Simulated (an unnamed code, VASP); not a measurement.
**One calculation of SiC, two programs**

```
Si C
1.0
     0.00000    2.26430    2.17805
     2.26430    0.00000    2.17805
     2.26430    2.26430    0.00000
Si C
1 1
Direct
  0.25000 0.25000 0.25000
  0.00000 0.00000 0.00000
```

Change from the starting cell: biaxial_xy strain +4.0%.

Alike in both runs: task single point; functional HSE06; k mesh 8 × 8 × 8; no spin polarisation.

|  | VASP | unnamed code |
| --- | --- | --- |
| version | VASP 6.6.1 | unnamed code |
| potentials or method | VASP PAW PBE potentials, release 64 (Si, C) | plane waves, PAW |
| plane-wave cutoff (eV) | 520 | 420 |
| occupations | gaussian, width 0.01 eV | fixed |
| valence electrons in the cell | 8 | 8 |

|  | VASP | unnamed code | unnamed code less VASP |
| --- | --- | --- | --- |
| gap on the k mesh at the Fermi level (eV) | 1.88 | 1.88 | -0.004 |
| pressure (GPa) | -16.8 | -16.5 | +0.29 |
| traceless stress, the component that is largest in VASP (GPa) | 6.54 | 6.51 | -0.035 |

The unnamed code's warnings: stress exchange threshold loose, stress scf threshold loose.

Run times:

- unnamed code: 21 s of wall time on 4 threads of an Arm Neoverse V1, started by `dft run input.yaml --threads 4 --pin off --max-ram 4608MiB --backend cpu --events-out ev --progress --plain --runs-dir out`.

Each run was timed once on a shared host, so it is rough. A run may also have computed things that aren't shown. The unnamed code was a development build. These times show the scale of the cost.
